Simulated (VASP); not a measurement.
Write the native input for VASP 6.6.1 that does the following.

- Task: electric field gradients
- Functional: PBE
- Potentials or basis: VASP PAW PBE potentials, release 64 (Ti_sv)
- Cutoff: 520 eV
- k mesh: 11 × 11 × 11
- Occupations: fermi-dirac, width 0.05 eV
- Spin: no spin polarisation
- Dipole correction: no
- Further INCAR settings: ALGO = Normal; EDIFF = 1e-08; NBANDS = 19

The structure of Ti lies in POSCAR:

```
Ti
1.0
    0.0000000000      2.8676492741      2.8676492741
    2.8676492741      0.0000000000      2.8676492741
    2.8676492741      2.8676492741      0.0000000000
Ti
2
Direct
    0.0000000000      0.0000000000      0.0000000000
    0.2500000000      0.2500000000      0.2500000000
```

This cell differs from its parent crystal: volume scaled by 1.03.

The input as run:

INCAR

```
SYSTEM = Ti
PREC = Accurate
ENCUT = 520
EDIFF = 1E-8
ISMEAR = -1
SIGMA = 0.05
LREAL = .FALSE.
LASPH = .TRUE.
NELM = 60
ALGO = Normal
ISIF = 2
LWAVE = .FALSE.
LCHARG = .FALSE.
GGA = PE
LEFG = .TRUE.
NBANDS = 19
```

KPOINTS

```
Automatic mesh
0
G
  11 11 11
  0 0 0
```

Potentials or basis: VASP PAW PBE potentials, release 64 (Ti_sv).

Launch:

```sh
$ cat potpaw_PBE.64/Ti_sv/POTCAR > POTCAR
$ mpirun -np 1 vasp_std > vasp.out
```

Results of the run:

```json
{
 "Pressure": "-1.0 GPa",
 "Band gap on the k mesh": "zero (band 12 reaches 5.15 eV, above the bottom of band 13 at 4.97 eV)"
}
```

Caveat: without QUAD_EFG the Cq values of the log hold for a quadrupole moment of 1 mb, not for the nuclei.

It took 38 s on 1 thread of Intel(R) Xeon(R) Platinum 8488C (Sapphire Rapids), with other jobs on the host, peak memory 0.19 GiB.
